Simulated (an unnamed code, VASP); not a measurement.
# One calculation of Al3BSb2, two programs

```
Al B Sb
1.0
     0.00000    4.14954    0.00000
    -0.29020    0.00000    6.86009
    10.04894   -2.07477   -0.00024
Al B Sb
6 2 4
Direct
  0.93184 0.50034 0.86368
  0.93185 0.98273 0.86371
  0.06816 0.49966 0.13632
  0.06815 0.01727 0.13629
  0.46692 0.24579 0.93385
  0.53308 0.75421 0.06615
  0.00035 0.25006 0.00069
  0.99965 0.74994 0.99931
  0.34327 0.44220 0.68654
  0.34325 0.01935 0.68649
  0.65673 0.55780 0.31346
  0.65675 0.98065 0.31351
```

Alike in both runs: task single point; functional PBE; k mesh 6 × 4 × 6; occupations gaussian, width 0.2 eV; no spin polarisation.

|  | VASP | unnamed code |
| --- | --- | --- |
| version | VASP 6.6.1 | unnamed code |
| potentials or method | VASP PAW PBE potentials, release 64 (Al, B, Sb) | scalar-relativistic, plane waves, PAW |
| plane-wave cutoff (eV) | 520 | 420 |
| valence electrons in the cell | 44 | 84 |

VASP gave:

* gap on the k mesh at the Fermi level (eV): none
* pressure (GPa): 0.2
* traceless stress, the component that is largest in VASP (GPa): -0.25
* rms of the force components (eV/Å): 0.035

Q: Which values does the unnamed code return?

A: gap on the k mesh at the Fermi level (eV): none; pressure (GPa): 0.1; traceless stress, the component that is largest in VASP (GPa): -0.24; rms of the force components (eV/Å): 0.020.

Atom by atom the forces differ by 0.020 eV/Å (rms over components). A gap of «none» marks a metal or a gap that the smearing closes. VASP's potentials hold 44 valence electrons a cell and the unnamed code's 84, so a difference there can come from the potentials and not from the codes.

Spin-orbit coupling is off throughout.

Run times:

- unnamed code: 15 s of wall time on 1 thread of an AMD EPYC 9R45 (Zen 5), started by `dft run input.yaml --threads 1 --pin off --max-ram 2560MiB --backend cpu --events-out ev --progress --plain --runs-dir out`.

Each run was timed once on a shared host, so it is rough. A time includes anything else that the run computed. The unnamed code was a development build. These times show the scale of the cost.
